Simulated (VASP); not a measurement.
Input of a VASP 6.6.1 run:

Contents of POSCAR.step1:

```
Li
1.0
   -1.7003472819      1.7003472819      1.7003472819
    1.7003472819     -1.7003472819      1.7003472819
    1.7003472819      1.7003472819     -1.7003472819
Li
1
Direct
    0.0000000000      0.0000000000      0.0000000000
```

POSCAR.step2

```
Li
1.0
   -1.7188307657      1.7188307657      1.7188307657
    1.7188307657     -1.7188307657      1.7188307657
    1.7188307657      1.7188307657     -1.7188307657
Li
1
Direct
    0.0000000000      0.0000000000      0.0000000000
```

The input POSCAR.step3:

```
Li
1.0
   -1.7369250508      1.7369250508      1.7369250508
    1.7369250508     -1.7369250508      1.7369250508
    1.7369250508      1.7369250508     -1.7369250508
Li
1
Direct
    0.0000000000      0.0000000000      0.0000000000
```

POSCAR.step4

```
Li
1.0
   -1.7546500000      1.7546500000      1.7546500000
    1.7546500000     -1.7546500000      1.7546500000
    1.7546500000      1.7546500000     -1.7546500000
Li
1
Direct
    0.0000000000      0.0000000000      0.0000000000
```

Contents of POSCAR.step5:

```
Li
1.0
   -1.7720239022      1.7720239022      1.7720239022
    1.7720239022     -1.7720239022      1.7720239022
    1.7720239022      1.7720239022     -1.7720239022
Li
1
Direct
    0.0000000000      0.0000000000      0.0000000000
```

File POSCAR.step6:

```
Li
1.0
   -1.7890636389      1.7890636389      1.7890636389
    1.7890636389     -1.7890636389      1.7890636389
    1.7890636389      1.7890636389     -1.7890636389
Li
1
Direct
    0.0000000000      0.0000000000      0.0000000000
```

The input POSCAR.step7:

```
Li
1.0
   -1.8057848290      1.8057848290      1.8057848290
    1.8057848290     -1.8057848290      1.8057848290
    1.8057848290      1.8057848290     -1.8057848290
Li
1
Direct
    0.0000000000      0.0000000000      0.0000000000
```

File INCAR:

```
GGA      = ML             # functional
LUSE_VDW = True         
AGGAC    = 0.0          
ZAB_VDW  = -1.8867      
ISMEAR   = 1              # smearing method
SIGMA    = 0.05           # smearing width, eV
LWAVE    = False          # write WAVECAR
LCHARG   = False          # write CHGCAR
ISIF     = 2              # what is computed and relaxed
NSW      = 0              # ionic steps
PREC     = Accurate       # precision mode
LASPH    = True           # aspherical terms in the spheres
LREAL    = False          # projectors in reciprocal space
ALGO     = Normal         # electronic algorithm
EDIFF    = 1E-7           # SCF threshold, eV
NELM     = 120            # most SCF steps
GGA_COMPAT= False        
ENCUT    = 1050           # plane-wave cutoff, eV
KPAR     = 2
```

File KPOINTS:

```
Automatic mesh
0
Gamma
  21 21 21
  0 0 0
```

Potentials or basis: VASP PAW PBE potentials, release 64 (Li_sv).

The run is started by

```bash
$ cat potpaw_PBE.64/Li_sv/POTCAR > POTCAR
$ cp POSCAR.step1 POSCAR
$ mpirun -np 2 vasp_std > vasp.out
$ cp POSCAR.step2 POSCAR
$ mpirun -np 2 vasp_std > vasp.out
$ cp POSCAR.step3 POSCAR
$ mpirun -np 2 vasp_std > vasp.out
$ cp POSCAR.step4 POSCAR
$ mpirun -np 2 vasp_std > vasp.out
$ cp POSCAR.step5 POSCAR
$ mpirun -np 2 vasp_std > vasp.out
$ cp POSCAR.step6 POSCAR
$ mpirun -np 2 vasp_std > vasp.out
$ cp POSCAR.step7 POSCAR
$ mpirun -np 2 vasp_std > vasp.out
```

(1) What does it give for the bulk modulus?

(2) Estimate the equilibrium volume.

Results:

(1) 14.6 GPa (rough).

(2) 19.52 Å³/atom (rough: see the caveat).

Caveat: the minimum lies near or beyond the end of the volumes run; the PAW data sets were made with another functional, which shifts forces and pressure a little.

Time and hardware: the vdW-DF2 equation of state behind this took 5.4 min of wall time on 2 MPI ranks of Intel Xeon Platinum 8488C (Sapphire Rapids). The host was shared with other jobs, which can slow a run.
